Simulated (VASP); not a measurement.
**Ta5Cu: single point with PBE**

The system is Ta5Cu.

```
Ta Cu
1.0
     2.88428    0.00000    0.00000
    -1.44214    2.49786    0.00000
     0.00000    0.00000   14.73951
Ta Cu
5 1
Direct
  0.00000 0.00000 0.84723
  0.66667 0.33333 0.67345
  0.00000 0.00000 0.50000
  0.66667 0.33333 0.32655
  0.00000 0.00000 0.15277
  0.66667 0.33333 0.00000
```

The cell was generated, and may not be a known phase.

| Item | Value |
| --- | --- |
| Program | VASP 6.6.1 |
| Task | single point |
| Functional | PBE |
| Potentials or basis | VASP PAW PBE potentials, release 64 (Ta_pv, Cu) |
| Cutoff | 600 eV |
| k mesh | 6 × 6 × 1 |
| Occupations | gaussian, width 0.2 eV |
| Spin | no spin polarisation |
| Dipole correction | no |
| Further INCAR settings | ALGO = Normal; EDIFF = 1e-06; NBANDS = 42 |

| Property | Result |
| --- | --- |
| Pressure | -0.1 GPa |
| Largest force | 0.033 eV/Å |
| Band gap on the k mesh | zero (bands 33 and 34 overlap by 1.28 eV) |

Forces in eV/Å, atoms in the order of the input:
```
Ta   0.000  0.000  0.007
Ta   0.000  0.000 -0.033
Ta   0.000  0.000  0.000
Ta   0.000  0.000  0.033
Ta   0.000  0.000 -0.007
Cu   0.000  0.000  0.000
```

Stress tensor (GPa, compression positive):
```
-0.48  0.00  0.00
 0.00 -0.48  0.00
 0.00  0.00  0.62
```

Levels at points of the mesh, in eV from the Fermi level:
```
           k point  band 30  band 31  band 32  band 33  band 34  band 35  band 36  band 37
(0.00, 0.00, 0.00)    -0.65     0.09     0.58     0.58     0.62     0.62     0.68     0.68
(0.50, 0.00, 0.00)    -0.95    -0.88     0.34     0.69     0.73     1.09     1.54     1.60
```

Wall time 110 s on 1 thread of Intel(R) Xeon(R) Processor (Emerald Rapids), on a shared host, peak memory 0.25 GiB.

Caveat: the k points lie up to 0.43 Å⁻¹ apart, too coarse for converged energies and pressures of a metal; spin-orbit coupling is left out, which moves the levels of the heavy elements.
